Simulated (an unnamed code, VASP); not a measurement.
Given: the input of a run of VASP 6.6.1 on Hf2Pd2Se2Br2O3.

INCAR

```
PREC     = Accurate       # precision mode
ENCUT    = 520            # plane-wave cutoff, eV
EDIFF    = 1E-6           # SCF threshold, eV
ISMEAR   = -1             # smearing method
SIGMA    = 0.05           # smearing width, eV
LREAL    = F              # projectors in reciprocal space
LASPH    = T              # aspherical terms in the spheres
NELM     = 60             # most SCF steps
ALGO     = Normal         # electronic algorithm
ISIF     = 2              # what is computed and relaxed
LWAVE    = F              # write WAVECAR
LCHARG   = F              # write CHGCAR
GGA      = PE             # functional
NBANDS   = 53             # bands
```

File KPOINTS:

```
regular mesh
0
Gamma
  4 4 2
```

Contents of POSCAR:

```
Hf2Pd2Se2Br2O3
1.0
    5.6811562696      0.0000000000      0.0000000000
   -2.8405732024      4.9200240344      0.0000000000
    0.0000000000      0.0000000000      8.4102468213
Hf Pd Se Br O
2 2 2 2 3
Direct
    0.3333300000      0.6666700000      0.5420100000
    0.6666700000      0.3333300000      0.5420100000
    0.3333300000      0.6666700000      0.1288000000
    0.6666700000      0.3333300000      0.1288000000
    0.3333300000      0.6666700000      0.8557200000
    0.6666700000      0.3333300000      0.8557200000
    0.0000000000      0.0000000000      0.1389500000
    0.0000000000      0.0000000000      0.6538400000
    0.5000000000      0.0000000000      0.4296300000
    0.0000000000      0.5000000000      0.4296300000
    0.5000000000      0.5000000000      0.4296300000
```

Potentials or basis: VASP PAW PBE potentials, release 64 (Hf_pv, Pd, Se, Br, O).

The run is started by

```console
$ cat potpaw_PBE.64/Hf_pv/POTCAR potpaw_PBE.64/Pd/POTCAR potpaw_PBE.64/Se/POTCAR potpaw_PBE.64/Br/POTCAR potpaw_PBE.64/O/POTCAR > POTCAR
$ mpirun -np 1 vasp_std > vasp.out
```

Question: Translate it to the unnamed code. Potentials there: all-electron LAPW, scalar-relativistic.

Answer: As run (the cutoff follows the program's own potentials):

input.yaml

```yaml
crystal:
  lattice:
    - [5.6811562696, 0.0, 0.0]
    - [-2.8405732024, 4.9200240344, 0.0]
    - [0.0, 0.0, 8.4102468213]
  atoms:
    - { symbol: Hf, position: [0.33333, 0.66667, 0.54201] }
    - { symbol: Hf, position: [0.66667, 0.33333, 0.54201] }
    - { symbol: Pd, position: [0.33333, 0.66667, 0.1288] }
    - { symbol: Pd, position: [0.66667, 0.33333, 0.1288] }
    - { symbol: Se, position: [0.33333, 0.66667, 0.85572] }
    - { symbol: Se, position: [0.66667, 0.33333, 0.85572] }
    - { symbol: Br, position: [0.0, 0.0, 0.13895] }
    - { symbol: Br, position: [0.0, 0.0, 0.65384] }
    - { symbol: O, position: [0.5, 0.0, 0.42963] }
    - { symbol: O, position: [0.0, 0.5, 0.42963] }
    - { symbol: O, position: [0.5, 0.5, 0.42963] }
kpoints:
  mp_grid: { grid: [4, 4, 2] }
scf:
  occupations: { method: fermi_dirac, width: 0.05 }
hamiltonian:
  xc: pbe
  pseudopotentials: { kind: all_electron, lapw: { basis_error: 0.003 } }
output:
  forces: true
  stress: true
  eigenvalues: true
```

Potentials or basis: all-electron LAPW, scalar-relativistic.

Launch:

```console
$ dft run input.yaml --threads 8 --pin off --max-ram 24576MiB --backend cpu --events-out ev --progress --plain --runs-dir out
```

Both were run:

|  | VASP | unnamed code | unnamed code less VASP |
| --- | --- | --- | --- |
| gap on the k mesh at the Fermi level (eV) | none | none | - |
| pressure (GPa) | 3.0 | 3.4 | +0.37 |
| traceless stress, the component that is largest in VASP (GPa) | 0.48 | 0.42 | -0.058 |
| rms of the force components (eV/Å) | 0.249 | 0.297 | +0.0479 |

Atom by atom the forces differ by 0.055 eV/Å (rms over components). A gap of «none» marks a metal or a gap that the smearing closes. The unnamed code ran all-electron here, and VASP with PAW potentials.

The k mesh is coarse, so the values compare programs but aren't converged. Spin-orbit coupling is off throughout. Noted on the unnamed code's run: the k mesh is thin for a metal, which can move the energy by tens of meV per atom.

How long it took:

- unnamed code: 65 s of wall time on 8 threads of an Intel Xeon Platinum 8375C (Ice Lake), started by `dft run input.yaml --threads 8 --pin off --max-ram 24576MiB --backend cpu --events-out ev --progress --plain --runs-dir out`.

Each time is that of a single run on a shared host, so it is rough. A run may also have computed things that aren't shown. The unnamed code was a development build.
